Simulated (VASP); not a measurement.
# LaS (Pm-3m) in VASP: further runs

The runs below take LaS through single point, relaxation of cell and atoms, with LDA.

Program: VASP 6.6.1. These are calculated values, not measurements. Logs are shortened: lines on timing, memory, paths and dates and some standing lists are left out, and cuts for length are marked.

### Step 1. The cell of the first run

The structure is cubic, space group Pm-3m (No. 221). The conventional cell has a = 3.493 Å, b = 3.493 Å, c = 3.493 Å, α = 90.00°, β = 90.00°, γ = 90.00°. La (site symmetry m-3m) has 8 S at 3.02 Å and 6 La at 3.49 Å within 4.0 Å. S (site symmetry m-3m) has 8 La at 3.02 Å and 6 S at 3.49 Å within 4.0 Å.

### Step 2. Single point, LDA

INCAR reads:

```
SYSTEM = LaS
PREC = Accurate ; ENCUT = 500
EDIFF = 1E-6 ; ISMEAR = 0
SIGMA = 0.05 ; LREAL = .FALSE.
LASPH = .TRUE. ; NELM = 200
ALGO = Normal ; ISIF = 2
LWAVE = .FALSE. ; LCHARG = .FALSE.
GGA = CA ; NBANDS = 16
GGA_COMPAT = .FALSE. ; LMAXMIX = 6
```

KPOINTS reads:

```
regular mesh
0
G
  12 12 12
  0 0 0
```

POSCAR reads:

```
LaS
1.0
    3.4929221702      0.0000000000      0.0000000000
    0.0000000000      3.4929221702      0.0000000000
    0.0000000000      0.0000000000      3.4929221702
La S
1 1
Direct
    0.0000000000      0.0000000000      0.0000000000
    0.5000000000      0.5000000000      0.5000000000
```

Potentials or basis: VASP PAW LDA potentials, release 64 (La, S).

Command:

```
> cat potpaw_LDA.64/La/POTCAR potpaw_LDA.64/S/POTCAR > POTCAR
> mpirun -np 1 vasp_std > vasp.out
```

OUTCAR:

```text
SYSTEM = LaS
   PREC = Accurate
   ENCUT = 500
   EDIFF = 1E-6
   ISMEAR = 0
   LREAL = .FALSE.
   LASPH = .TRUE.
   NELM = 200
   ISIF = 2
   GGA = CA

 ion  position               nearest neighbor table
   1  0.000  0.000  0.000-   2 3.02   2 3.02   2 3.02   2 3.02   2 3.02   2 3.02   2 3.02   2 3.02

   2  0.500  0.500  0.500-   1 3.02   1 3.02   1 3.02   1 3.02   1 3.02   1 3.02   1 3.02   1 3.02

  LATTYP: Found a simple cubic cell.
 ALAT       =     3.4929221702

  Lattice vectors:

 A1 = (   3.4929221702,   0.0000000000,   0.0000000000)
 A2 = (   0.0000000000,   3.4929221702,   0.0000000000)
 A3 = (   0.0000000000,   0.0000000000,   3.4929221702)

Analysis of symmetry for initial positions (statically):
=====================================================================
 Subroutine PRICEL returns:
 Original cell was already a primitive cell.

 Routine SETGRP: Setting up the symmetry group for a
 simple cubic supercell.

 Subroutine GETGRP returns: Found 48 space group operations
 (whereof 48 operations were pure point group operations)
 out of a pool of 48 trial point group operations.

The static configuration has the point symmetry O_h .

Analysis of symmetry for dynamics (positions and initial velocities):
=====================================================================
 Subroutine PRICEL returns:
 Original cell was already a primitive cell.

 Routine SETGRP: Setting up the symmetry group for a
 simple cubic supercell.

 Subroutine GETGRP returns: Found 48 space group operations
 (whereof 48 operations were pure point group operations)
 out of a pool of 48 trial point group operations.

The dynamic configuration has the point symmetry O_h .

 Subroutine INISYM returns: Found 48 space group operations
 (whereof 48 operations are pure point group operations),
 and found     1 'primitive' translations

----------------------------------------------------------------------------------------

                                     Primitive cell

  volume of cell :      42.6154

  direct lattice vectors                    reciprocal lattice vectors
     3.492922170  0.000000000  0.000000000     0.286293239  0.000000000  0.000000000
     0.000000000  3.492922170  0.000000000     0.000000000  0.286293239  0.000000000
     0.000000000  0.000000000  3.492922170     0.000000000  0.000000000  0.286293239

  length of vectors
     3.492922170  3.492922170  3.492922170     0.286293239  0.286293239  0.286293239

  position of ions in fractional coordinates (direct lattice)
     0.000000000  0.000000000  0.000000000
     0.500000000  0.500000000  0.500000000

  ion indices of the primitive-cell ions
   primitive index   ion index
                 1           1
                 2           2

----------------------------------------------------------------------------------------

 KPOINTS: regular mesh

Automatic generation of k-mesh.
 Grid dimensions read from file:
 generate k-points for:   12   12   12

 Generating k-lattice:

  Cartesian coordinates                     Fractional coordinates (reciprocal lattice)
     0.023857770  0.000000000  0.000000000     0.083333333  0.000000000  0.000000000
     0.000000000  0.023857770  0.000000000     0.000000000  0.083333333  0.000000000
     0.000000000  0.000000000  0.023857770     0.000000000  0.000000000  0.083333333

  Length of vectors
     0.023857770  0.023857770  0.023857770

  Shift w.r.t. Gamma in fractional coordinates (k-lattice)
     0.000000000  0.000000000  0.000000000

 Subroutine IBZKPT returns following result:
 ===========================================

 Found     84 irreducible k-points:

 Following reciprocal coordinates:
            Coordinates               Weight
  0.000000  0.000000  0.000000      1.000000
  0.083333  0.000000  0.000000      6.000000
  0.166667  0.000000  0.000000      6.000000
  0.250000  0.000000  0.000000      6.000000
  0.333333  0.000000  0.000000      6.000000
  0.416667  0.000000  0.000000      6.000000
[... 16 lines left out ...]
  0.333333  0.333333  0.000000     12.000000
  0.416667  0.333333  0.000000     24.000000
 [... further k-points ...]
   k-points           NKPTS =     84   k-points in BZ     NKDIM =     84   number of bands    NBANDS=     16
   number of dos      NEDOS =    301   number of ions     NIONS =      2
   total plane-waves  NPLWV =  21952
   dimension x,y,z NGX =    28 NGY =   28 NGZ =   28
   dimension x,y,z NGXF=    56 NGYF=   56 NGZF=   56
   ions per type =               1   1
   NGX,Y,Z   is equivalent  to a cutoff of  13.33, 13.33, 13.33 a.u.
   NGXF,Y,Z  is equivalent  to a cutoff of  26.65, 26.65, 26.65 a.u.
 SYSTEM =  LaS
   PREC   = accura    normal or accurate (medium, high low for compatibility)
   ISTART =      0    job   : 0-new  1-cont  2-samecut
   ICHARG =      2    charge: 1-file 2-atom 10-const
   ISPIN  =      1    spin polarized calculation?
   LNONCOLLINEAR =      F non collinear calculations
   LSORBIT =      F    spin-orbit coupling
   LASPH  =      T    aspherical Exc in radial PAW
   ENCUT  =  500.0 eV  36.75 Ry    6.06 a.u.   6.37  6.37  6.37*2*pi/ulx,y,z
   NELM   =    200;   NELMIN=  2; NELMDL= -5     # of ELM steps
   EDIFF  = 0.1E-05   stopping-criterion for ELM
   LREAL  =      F    real-space projection
   EDIFFG = 0.1E-04   stopping-criterion for IOM
   NSW    =      0    number of steps for IOM
   IBRION =     -1    ionic relax: 0-MD 1-quasi-New 2-CG
   NFREE  =      0    steps in history (QN), initial steepest desc. (CG)
   ISIF   =      2    stress and relaxation
   ISYM   =      2    0-nonsym 1-usesym 2-fastsym
   POTIM  = 0.5000    time-step for ionic-motion
   TEBEG  =    0.0;   TEEND  =   0.0 temperature during run
   PSTRESS=    0.0 pullay stress
   NELECT =      17.0000    total number of electrons
   NUPDOWN=      -1.0000    fix difference up-down
   EMIN   =  10.00;   EMAX   =-10.00  energy-range for DOS
   EFERMI =   0.00;   METHOD = LEGACY
   ISMEAR =     0;   SIGMA  =   0.05  broadening in eV -4-tet -1-fermi 0-gaus
   EFERMI_NEDOS =   21; number of points for ismear=-14 and -15
   IALGO  =     38    algorithm
   IMIX   =      4    mixing-type and parameters
     AMIX     =   0.40;   BMIX     =  1.00
     AMIX_MAG =   1.60;   BMIX_MAG =  1.00
  volume/ion in A,a.u.               =      21.31       143.79
  Fermi-wavevector in a.u.,A,eV,Ry     =   1.205135  2.277374 19.760414  1.452349
  Thomas-Fermi vector in A             =   2.340840
   LORBIT       =      0    0 simple, 1 ext, 2 COOP (PROOUT), +10 PAW based schemes
   GGA     = CA    functional components
   LHFCALC =     F    Hartree Fock is set to
   AEXX    =    0.0000 exact exchange contribution
   IVDW    =     0    specifies the selected vdW correction
   LEPSILON=     F    determine dielectric tensor
   LRPA    =     F    only Hartree local field effects (RPA)
 non-spin polarized calculation
 Gauss-broadening in eV      SIGMA  =   0.05
  energy-cutoff  :      500.00
  volume of cell :       42.62
 maximum number of plane-waves:      1108
 NGX is ok and might be reduce to    28

 number of electron      16.9999999 magnetization

 Free energy of the ion-electron system (eV)
  ---------------------------------------------------
  ext. energy  EPLUGINS =         0.00000000
  ---------------------------------------------------
  free energy    TOTEN  =       -14.27518056 eV

  energy without entropy =      -14.27286163  energy(sigma->0) =      -14.27402110

 E-fermi :  10.5653     XC(G=0): -11.1685

 val. band max:       10.5547030213   @ k =   0.5000   0.3333   0.0833
 cond. band min:      10.5763760418   @ k =   0.3333   0.2500   0.0000
 fundamental gap:      0.0216730204
 Fermi energy:        10.5653487004

 k-point     1 :       0.0000    0.0000    0.0000
  band No.  band energies     occupation
      1     -22.4022      2.00000
      2      -5.5903      2.00000
      3      -5.5903      2.00000
      4      -5.5903      2.00000
      5      -3.5280      2.00000
      6       8.1335      2.00000
[... 8 lines left out ...]
     15      12.9350      0.00000
     16      12.9350      0.00000

 k-point     2 :       0.0833    0.0000    0.0000
  band No.  band energies     occupation
      1     -22.3912      2.00000
      2      -5.8065      2.00000
      3      -5.5772      2.00000
      4      -5.5772      2.00000
      5      -3.3423      2.00000
      6       7.6206      2.00000
[... 8 lines left out ...]
     15      12.8922      0.00000
     16      12.8922      0.00000

 k-point     3 :       0.1667    0.0000    0.0000
  band No.  band energies     occupation
      1     -22.3610      2.00000
      2      -6.2809      2.00000
      3      -5.5410      2.00000
      4      -5.5410      2.00000
      5      -2.9398      2.00000
      6       6.7787      2.00000
[... 8 lines left out ...]
     15      12.8089      0.00000
     16      12.8089      0.00000

 k-point     4 :       0.2500    0.0000    0.0000
  band No.  band energies     occupation
      1     -22.3192      2.00000
      2      -6.7942      2.00000
      3      -5.4907      2.00000
      4      -5.4907      2.00000
      5      -2.4964      2.00000
      6       5.8943      2.00000
[... 8 lines left out ...]
     15      12.7481      0.00000
     16      12.7481      0.00000
[... 324 lines left out ...]
 k-point    22 :       0.5000    0.2500    0.0000
  band No.  band energies     occupation
      1     -22.1577      2.00000
      2      -7.2812      2.00000
      3      -6.1841      2.00000
      4      -5.3095      2.00000
      5      -2.2548      2.00000
      6       5.4128      2.00000
[... 8 lines left out ...]
     15      12.6039      0.00000
     16      12.7342      0.00000

 k-point    23 :       0.3333    0.3333    0.0000
  band No.  band energies     occupation
      1     -22.1593      2.00000
      2      -6.8824      2.00000
      3      -6.5799      2.00000
      4      -5.3132      2.00000
      5      -2.3795      2.00000
      6       5.6854      2.00000
[... 8 lines left out ...]
     15      12.3927      0.00000
     16      12.8262      0.00000

 k-point    24 :       0.4167    0.3333    0.0000
  band No.  band energies     occupation
      1     -22.1298      2.00000
      2      -7.0118      2.00000
      3      -6.5728      2.00000
      4      -5.2815      2.00000
      5      -2.5144      2.00000
      6       5.8469      2.00000
[... 8 lines left out ...]
     15      12.4907      0.00000
     16      12.7778      0.00000

 [... further k-points ...]
[... 5 lines left out ...]
  --------------------------------------------------------------------------------------
  -------------------------------------------------------------------------------------
  Total       -0.0216999     -0.0216999     -0.0216999      0.0000000      0.0000000     -0.0000000
  in kB       -0.8158347     -0.8158347     -0.8158347      0.0000000      0.0000000     -0.0000000
  external PRESSURE =      -0.8158347 kB  Pullay stress =       0.0000000 kB

 VOLUME and BASIS-vectors are now :
 -----------------------------------------------------------------------------
  energy-cutoff  :      500.00
  volume of cell :       42.62
      direct lattice vectors                 reciprocal lattice vectors
     3.492922170  0.000000000  0.000000000     0.286293239  0.000000000  0.000000000
     0.000000000  3.492922170  0.000000000     0.000000000  0.286293239  0.000000000
     0.000000000  0.000000000  3.492922170     0.000000000  0.000000000  0.286293239

 POSITION                                       TOTAL-FORCE (eV/Angst)
 -----------------------------------------------------------------------------------
      0.00000      0.00000      0.00000         0.000000      0.000000      0.000000
      1.74646      1.74646      1.74646         0.000000      0.000000      0.000000
 -----------------------------------------------------------------------------------
    total drift:                                0.000000      0.000000      0.000000

  FREE ENERGIE OF THE ION-ELECTRON SYSTEM (eV)
  ---------------------------------------------------
  free  energy   TOTEN  =       -14.2751805633 eV

  energy  without entropy=      -14.2728616305  energy(sigma->0) =      -14.27402110
```

Wall time 41 s (1 thread of Intel Xeon 8481C, shared host); peak memory 0.2 GiB.

What came out:

| Property | Result |
| --- | --- |
| Free energy | -14.2752 eV |
| Pressure | -0.1 GPa |
| Band gap on the k mesh | zero (an odd number of electrons rules out a gap without spin polarisation) |

Caveat: spin-orbit coupling is left out, which moves the levels of the heavy elements; an odd number of electrons without spin polarisation forces a metal; a magnetic or distorted state may lie lower.

### Step 3. Single point, LDA

This run uses another cell than the first one, of 17.34 Å³/atom.

INCAR reads:

```
PREC = Accurate
ENCUT = 500
EDIFF = 1E-6
ISMEAR = 0
SIGMA = 0.05
LREAL = F
LASPH = T
NELM = 200
ALGO = Normal
ISIF = 2
LWAVE = F
LCHARG = F
GGA = CA
NBANDS = 16
GGA_COMPAT = F
LMAXMIX = 6
```

KPOINTS reads:

```
regular mesh
0
Gamma
  12 12 12
```

POSCAR reads:

```
LaS
1.0
    3.2608516161      0.0000000000      0.0000000000
    0.0000000000      3.2608516161      0.0000000000
    0.0000000000      0.0000000000      3.2608516161
La S
1 1
Direct
    0.0000000000      0.0000000000      0.0000000000
    0.5000000000      0.5000000000      0.5000000000
```

Potentials or basis: VASP PAW LDA potentials, release 64 (La, S).

Command:

```
> cat potpaw_LDA.64/La/POTCAR potpaw_LDA.64/S/POTCAR > POTCAR
> mpirun -np 1 vasp_std > vasp.out
```

OUTCAR:

```text
PREC = Accurate
   ENCUT = 500
   EDIFF = 1E-6
   ISMEAR = 0
   LREAL = F
   LASPH = T
   NELM = 200
   ISIF = 2
   GGA = CA

 ion  position               nearest neighbor table
   1  0.000  0.000  0.000-   2 2.82   2 2.82   2 2.82   2 2.82   2 2.82   2 2.82   2 2.82   2 2.82

   2  0.500  0.500  0.500-   1 2.82   1 2.82   1 2.82   1 2.82   1 2.82   1 2.82   1 2.82   1 2.82

  LATTYP: Found a simple cubic cell.
 ALAT       =     3.2608516161

  Lattice vectors:

[... 193 lines left out ...]
      6      10.7179      2.00000
[... 433 lines left out ...]
      3      -3.9962      2.00000
      4      -1.6685      2.00000
      5       0.0116      2.00000
      6       8.3942      2.00000
[... 8 lines left out ...]
     15      16.0327      0.00000
     16      16.4458      0.00000

 [... further k-points ...]
[... 5 lines left out ...]
  --------------------------------------------------------------------------------------
  -------------------------------------------------------------------------------------
  Total        6.4620818      6.4620818      6.4620818     -0.0000000     -0.0000000      0.0000000
  in kB      298.6000814    298.6000814    298.6000814     -0.0000000     -0.0000000      0.0000000
  external PRESSURE =     298.6000814 kB  Pullay stress =       0.0000000 kB

 VOLUME and BASIS-vectors are now :
 -----------------------------------------------------------------------------
  energy-cutoff  :      500.00
  volume of cell :       34.67
      direct lattice vectors                 reciprocal lattice vectors
     3.260851616  0.000000000  0.000000000     0.306668355  0.000000000  0.000000000
     0.000000000  3.260851616  0.000000000     0.000000000  0.306668355  0.000000000
     0.000000000  0.000000000  3.260851616     0.000000000  0.000000000  0.306668355

 POSITION                                       TOTAL-FORCE (eV/Angst)
 -----------------------------------------------------------------------------------
      0.00000      0.00000      0.00000         0.000000      0.000000      0.000000
      1.63043      1.63043      1.63043         0.000000      0.000000      0.000000
 -----------------------------------------------------------------------------------
    total drift:                               -0.000000      0.000000     -0.000000

  FREE ENERGIE OF THE ION-ELECTRON SYSTEM (eV)
  ---------------------------------------------------
  free  energy   TOTEN  =       -13.6551318120 eV

  energy  without entropy=      -13.6541631410  energy(sigma->0) =      -13.65464748
```

Run time: 23 s. Hardware: 1 thread of Intel Xeon 8481C, shared host; peak memory 0.18 GiB.

Results:

* Free energy: -13.6551 eV
* Pressure: 29.9 GPa
* Band gap on the k mesh: zero (an odd number of electrons rules out a gap without spin polarisation)

Levels at points of the mesh, in eV from the Fermi level:
```csv
k point,band 6,band 7,band 8,band 9,band 10,band 11
"(0.00, 0.00, 0.00)",-2.70,-2.70,-2.28,-2.28,-2.28,2.13
"(0.50, 0.00, 0.00)",-6.86,-3.92,-3.92,-0.95,0.51,2.00
"(0.50, 0.50, 0.00)",-4.02,-4.02,-2.76,-0.73,1.56,1.56
"(0.50, 0.50, 0.50)",-7.60,-7.60,-7.60,2.36,2.36,2.36
```

Caveat: the cell stands under pressure; spin-orbit coupling is left out, which moves the levels of the heavy elements; an odd number of electrons without spin polarisation forces a metal; a magnetic or distorted state may lie lower.

### Step 4. Single point, LDA

This run uses another cell than the first one, of 18.85 Å³/atom.

INCAR reads:

```
SYSTEM = LaS
PREC = Accurate
ENCUT = 500
EDIFF = 1E-6
ISMEAR = 0
SIGMA = 0.05
LREAL = .False.
LASPH = .True.
NELM = 200
ALGO = Normal
ISIF = 2
LWAVE = .False.
LCHARG = .True.
LELF = .True.
LVHAR = .True.
NBANDS = 16
GGA_COMPAT = .False.
LMAXMIX = 6
```

KPOINTS reads:

```
regular mesh
0
Gamma
  12 12 12
  0 0 0
```

POSCAR reads:

```
LaS
1.0
    3.3531669135      0.0000000000      0.0000000000
    0.0000000000      3.3531669135      0.0000000000
    0.0000000000      0.0000000000      3.3531669135
La S
1 1
Direct
    0.0000000000      0.0000000000      0.0000000000
    0.5000000000      0.5000000000      0.5000000000
```

Command:

```
> cat potpaw_LDA.64/La/POTCAR potpaw_LDA.64/S/POTCAR > POTCAR
> mpirun -np 1 vasp_std > vasp.out
```

It took 21 s on 1 thread of Intel Xeon 8481C, shared host; peak memory 0.18 GiB.

The run converged. Its results:

| Quantity | Value |
| --- | --- |
| Free energy | -14.0699 eV |
| Pressure | 14.9 GPa |
| Band gap on the k mesh | zero (an odd number of electrons rules out a gap without spin polarisation) |

Levels at points of the mesh, in eV from the Fermi level:
```csv
k point,band 6,band 7,band 8,band 9,band 10,band 11
"(0.00, 0.00, 0.00)",-2.36,-2.36,-2.36,-2.33,-2.33,1.95
"(0.50, 0.00, 0.00)",-6.58,-3.69,-3.69,-0.78,0.67,1.80
"(0.50, 0.50, 0.00)",-4.04,-4.04,-2.63,-0.70,1.56,1.62
"(0.50, 0.50, 0.50)",-7.02,-7.02,-7.02,2.11,2.11,2.11
```

Caveat: the cell stands under pressure; spin-orbit coupling is left out, which moves the levels of the heavy elements; an odd number of electrons without spin polarisation forces a metal; a magnetic or distorted state may lie lower.

[end of part 1 of 2]

The gap in the log of VASP goes by the Fermi energy; the results here count the filled bands.